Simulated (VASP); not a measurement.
# Ir (Fm-3m) in VASP: further runs

Ir is run at these levels: PBEsol; tasks: elastic constants.

Program: VASP 6.6.1. These are calculated values, not measurements. Logs are shortened: lines on timing, memory, paths and dates and some standing lists are left out, and cuts for length are marked.

## (1) The cell of the first run

The structure is cubic, space group Fm-3m (No. 225). Conventional cell: a = 3.830 Å, b = 3.830 Å, c = 3.830 Å, α = 90.00°, β = 90.00°, γ = 90.00°. Ir (site symmetry m-3m) has 12 Ir at 2.71 Å within 3.6 Å.

## (2) Elastic constants, PBEsol

Input file INCAR:

```
SYSTEM = Ir
PREC = Accurate
ENCUT = 600
EDIFF = 1E-8
ISMEAR = -1
SIGMA = 0.05
LREAL = .False.
LASPH = .True.
NELM = 60
ALGO = Normal
ISIF = 3
LWAVE = .False.
LCHARG = .False.
GGA = PS
NBANDS = 10
IBRION = 6
NFREE = 2
POTIM = 0.015
NSW = 1
```

Input file KPOINTS:

```
Automatic mesh
0
Gamma
  24 24 24
  0 0 0
```

Input file POSCAR:

```
Ir
1.0
    0.0000000000      1.9152318222      1.9152318222
    1.9152318222      0.0000000000      1.9152318222
    1.9152318222      1.9152318222      0.0000000000
Ir
1
Direct
    0.0000000000      0.0000000000      0.0000000000
```

Potentials or basis: VASP PAW PBE potentials, release 64 (Ir).

Started as:

```
$ cat potpaw_PBE.64/Ir/POTCAR > POTCAR
$ mpirun -np 1 vasp_std > vasp.out
```

OUTCAR:

```text
SYSTEM = Ir
   PREC = Accurate
   ENCUT = 600
   EDIFF = 1E-8
   ISMEAR = -1
   LREAL = .False.
   LASPH = .True.
   NELM = 60
   ISIF = 3
   GGA = PS
   IBRION = 6
   NFREE = 2
   POTIM = 0.015
   NSW = 1

 ion  position               nearest neighbor table
   1  0.000  0.000  0.000-

  LATTYP: Found a face centered cubic cell.
 ALAT       =     3.8304636444

  Lattice vectors:

 A1 = (   0.0000000000,   1.9152318222,   1.9152318222)
 A2 = (   1.9152318222,   0.0000000000,   1.9152318222)
 A3 = (   1.9152318222,   1.9152318222,   0.0000000000)

Analysis of symmetry for initial positions (statically):
=====================================================================
 Subroutine PRICEL returns:
 Original cell was already a primitive cell.

 Routine SETGRP: Setting up the symmetry group for a
 face centered cubic supercell.

 Subroutine GETGRP returns: Found 48 space group operations
 (whereof 48 operations were pure point group operations)
 out of a pool of 48 trial point group operations.

The static configuration has the point symmetry O_h .

Analysis of symmetry for dynamics (positions and initial velocities):
=====================================================================
 Subroutine PRICEL returns:
 Original cell was already a primitive cell.

 Routine SETGRP: Setting up the symmetry group for a
 face centered cubic supercell.

 Subroutine GETGRP returns: Found 48 space group operations
 (whereof 48 operations were pure point group operations)
 out of a pool of 48 trial point group operations.

The dynamic configuration has the point symmetry O_h .

 Subroutine INISYM returns: Found 48 space group operations
 (whereof 48 operations are pure point group operations),
 and found     1 'primitive' translations

----------------------------------------------------------------------------------------

                                     Primitive cell

  volume of cell :      14.0506

  direct lattice vectors                    reciprocal lattice vectors
     0.000000000  1.915231822  1.915231822    -0.261065002  0.261065002  0.261065002
     1.915231822  0.000000000  1.915231822     0.261065002 -0.261065002  0.261065002
     1.915231822  1.915231822  0.000000000     0.261065002  0.261065002 -0.261065002

  length of vectors
     2.708546818  2.708546818  2.708546818     0.452177848  0.452177848  0.452177848

  position of ions in fractional coordinates (direct lattice)
     0.000000000  0.000000000  0.000000000

  ion indices of the primitive-cell ions
   primitive index   ion index
                 1           1

----------------------------------------------------------------------------------------

 KPOINTS: Automatic mesh

Automatic generation of k-mesh.
 Grid dimensions read from file:
 generate k-points for:   24   24   24

 Generating k-lattice:

  Cartesian coordinates                     Fractional coordinates (reciprocal lattice)
    -0.010877708  0.010877708  0.010877708     0.041666667  0.000000000  0.000000000
     0.010877708 -0.010877708  0.010877708     0.000000000  0.041666667  0.000000000
     0.010877708  0.010877708 -0.010877708     0.000000000  0.000000000  0.041666667

  Length of vectors
[... 96 lines left out ...]
 number of electron       9.0000000 magnetization

 Free energy of the ion-electron system (eV)
  ---------------------------------------------------
  ext. energy  EPLUGINS =         0.00000000
  ---------------------------------------------------
  free energy    TOTEN  =        -9.82272243 eV

  energy without entropy =       -9.81513083  energy(sigma->0) =       -9.81892663

------------------------ aborting loop because EDIFF is reached ----------------------------------------

  FORCE on cell =-STRESS in cart. coord.  units (eV):
  Direction    XX          YY          ZZ          XY          YZ          ZX
  --------------------------------------------------------------------------------------
  -------------------------------------------------------------------------------------
  Total        0.0942415      0.0942415      0.0942415      0.0000000      0.0000000      0.0000000
  in kB       10.7462934     10.7462934     10.7462934      0.0000000      0.0000000      0.0000000
  external PRESSURE =      10.7462934 kB  Pullay stress =       0.0000000 kB
[... 86 lines left out ...]
  FREE ENERGIE OF THE ION-ELECTRON SYSTEM (eV)
  ---------------------------------------------------
  free  energy   TOTEN  =        -9.8146682551 eV

  energy  without entropy=       -9.8072702313  energy(sigma->0) =       -9.81096924

[... ionic steps 4 to 12 ...]

--------------------------------------- Ionic step       13  -------------------------------------------

 number of electron       9.0000000 magnetization

------------------------ aborting loop because EDIFF is reached ----------------------------------------
[... 65 lines left out ...]
--------------------------------------- Ionic step       15  -------------------------------------------

 number of electron       9.0000000 magnetization

 Free energy of the ion-electron system (eV)
  ---------------------------------------------------
  ext. energy  EPLUGINS =         0.00000000
  ---------------------------------------------------
  free energy    TOTEN  =        -9.82272248 eV

  energy without entropy =       -9.81513088  energy(sigma->0) =       -9.81892668

 E-fermi :  10.3690     XC(G=0): -14.1415

 val. band max:       10.3677178570   @ k =   0.4167   0.0833   0.0417
 cond. band min:      10.3716306486   @ k =   0.5000   0.4583   0.0417
 fundamental gap:      0.0039127916
 Fermi energy:        10.3689998244

 k-point     1 :       0.0000    0.0000    0.0000
  band No.  band energies     occupation
      1      -0.8996      2.00000
      2       6.4221      2.00000
      3       6.4221      2.00000
      4       6.4221      2.00000
      5       9.1676      2.00000
      6       9.1676      2.00000
      7      24.6705      0.00000
      8      30.2852      0.00000
      9      30.2852      0.00000
     10      30.2852      0.00000
[... 287 lines left out ...]
 k-point    24 :       0.4583    0.0417    0.0000
  band No.  band energies     occupation
      1       2.2211      2.00000
      2       6.2917      2.00000
      3       6.4302      2.00000
      4       8.7344      2.00000
      5      11.2293      0.00000
      6      11.3387      0.00000
      7      18.2990      0.00000
      8      24.5118      0.00000
      9      30.2418      0.00000
     10      30.5966      0.00000

 [... further k-points ...]

------------------------ aborting loop because EDIFF is reached ----------------------------------------

  FORCE on cell =-STRESS in cart. coord.  units (eV):
  Direction    XX          YY          ZZ          XY          YZ          ZX
  --------------------------------------------------------------------------------------
  -------------------------------------------------------------------------------------
  Total        0.0942271      0.0942271      0.0942271     -0.0000000      0.0000000     -0.0000000
  in kB       10.7446529     10.7446529     10.7446529     -0.0000000      0.0000000     -0.0000000
  external PRESSURE =      10.7446529 kB  Pullay stress =       0.0000000 kB
[... 16 lines left out ...]
  FREE ENERGIE OF THE ION-ELECTRON SYSTEM (eV)
  ---------------------------------------------------
  free  energy   TOTEN  =        -9.8227224764 eV

  energy  without entropy=       -9.8151308778  energy(sigma->0) =       -9.81892668

 INTERNAL STRAIN TENSORS FROM STRAINED CELLS
 ============================================

 INTERNAL STRAIN TENSOR FOR ION    1 for displacements in x,y,z  (eV/Angst):
          X           Y           Z          XY          YZ          ZX
  --------------------------------------------------------------------------------
  x    -0.00000     0.00000     0.00000     0.00000     0.00000    -0.00000
  y     0.00000     0.00000     0.00000     0.00000     0.00000     0.00000
  z    -0.00000     0.00000    -0.00000    -0.00000    -0.00000     0.00000

 INTERNAL STRAIN TENSORS FROM DISPLACED ATOMS
 ============================================

 INTERNAL STRAIN TENSOR FOR ION    1 for displacements in x,y,z  (eV/Angst):
          X           Y           Z          XY          YZ          ZX
  --------------------------------------------------------------------------------
  x     0.00000     0.00000     0.00000     0.00000     0.00000     0.00000
  y     0.00000     0.00000     0.00000     0.00000     0.00000     0.00000
  z     0.00000     0.00000     0.00000     0.00000     0.00000     0.00000

 Eigenvectors and eigenvalues of the dynamical matrix
 ----------------------------------------------------

   1 f  =    0.000000 THz     0.000000 2PiTHz    0.000000 cm-1     0.000000 meV
             X         Y         Z           dx          dy          dz
      0.000000  0.000000  0.000000    -0.912159    0.409837    0.000000

   2 f  =    0.000000 THz     0.000000 2PiTHz    0.000000 cm-1     0.000000 meV
             X         Y         Z           dx          dy          dz
      0.000000  0.000000  0.000000     0.000000    0.000000    1.000000

   3 f  =    0.000000 THz     0.000000 2PiTHz    0.000000 cm-1     0.000000 meV
             X         Y         Z           dx          dy          dz
      0.000000  0.000000  0.000000     0.409837    0.912159    0.000000

--------------------------------------------------------------------------------------------------------

 ELASTIC MODULI CONTR FROM IONIC RELAXATION (kBar)
 Direction    XX          YY          ZZ          XY          YZ          ZX
 --------------------------------------------------------------------------------
 XX           0.0000      0.0000      0.0000      0.0000      0.0000      0.0000
 YY           0.0000      0.0000      0.0000      0.0000      0.0000      0.0000
 ZZ           0.0000      0.0000      0.0000      0.0000      0.0000      0.0000
 XY           0.0000      0.0000      0.0000      0.0000      0.0000      0.0000
 YZ           0.0000      0.0000      0.0000      0.0000      0.0000      0.0000
 ZX           0.0000      0.0000      0.0000      0.0000      0.0000      0.0000
 --------------------------------------------------------------------------------

 TOTAL ELASTIC MODULI (kBar)
 Direction    XX          YY          ZZ          XY          YZ          ZX
 --------------------------------------------------------------------------------
 XX        6520.3589   2645.4065   2645.4065      0.0000      0.0000     -0.0000
 YY        2645.4065   6520.3589   2645.4065      0.0000     -0.0000      0.0000
 ZZ        2645.4065   2645.4065   6520.3589      0.0000      0.0000      0.0000
 XY           0.0000      0.0000      0.0000   2813.8625     -0.0000      0.0000
 YZ           0.0000     -0.0000      0.0000     -0.0000   2813.8625     -0.0000
 ZX          -0.0000      0.0000      0.0000      0.0000     -0.0000   2813.8625
 --------------------------------------------------------------------------------
```

It took 21 min on 1 thread of Intel Xeon Platinum 8559C (Emerald Rapids), shared host; peak memory 1.2 GiB.

Results:

| Property | Result |
| --- | --- |
| Elastic constants C11, C12, C44 | 653, 266, 281 GPa |
| Voigt bulk modulus | 395 GPa |

Elastic tensor in Voigt notation (GPa, in the Cartesian axes of the cell as first typed):
```
653 266 266   0   0   0
266 653 266   0   0   0
266 266 653   0   0   0
  0   0   0 281   0   0
  0   0   0   0 281   0
  0   0   0   0   0 281
```

Clamped-ion elastic tensor (GPa):
```
653 266 266   0   0   0
266 653 266   0   0   0
266 266 653   0   0   0
  0   0   0 281   0   0
  0   0   0   0 281   0
  0   0   0   0   0 281
```

Note on the elastic constants: the cell is under a pressure of 1.1 GPa, the mean of the first three numbers on the first "in kB" line of OUTCAR. By convention, VASP's IBRION = 6 tables give the curvature of the energy in logarithmic strain, while the moduli and stability follow from the slopes of stress against strain. In a stressed cell the two differ by the pressure in the nine constants of the upper-left block (C11, C12, …, C33). So 1.1 GPa was added to those nine, and the others, such as C44, are unchanged. That makes C11 653 GPa in place of 652, and the Voigt bulk modulus 395 GPa in place of 394. The table in the OUTCAR excerpt is as VASP printed it.

Caveat: the cell is under stress, which shifts elastic constants; the PAW data sets were made with another functional, which shifts forces and pressure a little; spin-orbit coupling is left out, which moves the levels of the heavy elements.

## (3) Elastic constants, PBEsol

This run uses another cell than the first one, of 13.98 Å³/atom.

Input file INCAR:

```
SYSTEM = Ir
PREC = Accurate
ENCUT = 600
EDIFF = 1E-8
ISMEAR = -1
SIGMA = 0.05
LREAL = .FALSE.
LASPH = .TRUE.
NELM = 60
ALGO = Normal
ISIF = 3
LWAVE = .FALSE.
LCHARG = .TRUE.
GGA = PS
NBANDS = 10
IBRION = 6
NFREE = 2
POTIM = 0.015
NSW = 1
```

Input file KPOINTS:

```
Automatic mesh
0
G
  24 24 24
  0 0 0
```

Input file POSCAR:

```
Ir
1.0
    0.0000000000      1.9120268352      1.9120268352
    1.9120268352      0.0000000000      1.9120268352
    1.9120268352      1.9120268352      0.0000000000
Ir
1
Direct
    0.0000000000      0.0000000000      0.0000000000
```

Potentials or basis: VASP PAW PBE potentials, release 64 (Ir).

Started as:

```
$ cat potpaw_PBE.64/Ir/POTCAR > POTCAR
$ mpirun -np 1 vasp_std > vasp.out
```

It took 17 min on 1 thread of Intel Xeon 6975P-C (Granite Rapids), shared host; peak memory 1.2 GiB.

The run converged. Its results:

| Quantity | Value |
| --- | --- |
| Elastic constants C11, C12, C44 | 667, 274, 287 GPa |
| Voigt bulk modulus | 405 GPa |

Elastic tensor in Voigt notation (GPa, in the Cartesian axes of the cell as first typed):
```
667 274 274   0   0   0
274 667 274   0   0   0
274 274 667   0   0   0
  0   0   0 287   0   0
  0   0   0   0 287   0
  0   0   0   0   0 287
```

Clamped-ion elastic tensor (GPa):
```
667 274 274   0   0   0
274 667 274   0   0   0
274 274 667   0   0   0
  0   0   0 287   0   0
  0   0   0   0 287   0
  0   0   0   0   0 287
```

Note on the elastic constants: here the cell is under a pressure of 3.1 GPa, so 3.1 GPa was added to the nine constants of the upper-left block (C11, C12, …, C33). That makes C11 667 GPa in place of 664, and the Voigt bulk modulus 405 GPa in place of 402.

Caveat: the cell is under stress, which shifts elastic constants; the PAW data sets were made with another functional, which shifts forces and pressure a little; spin-orbit coupling is left out, which moves the levels of the heavy elements.
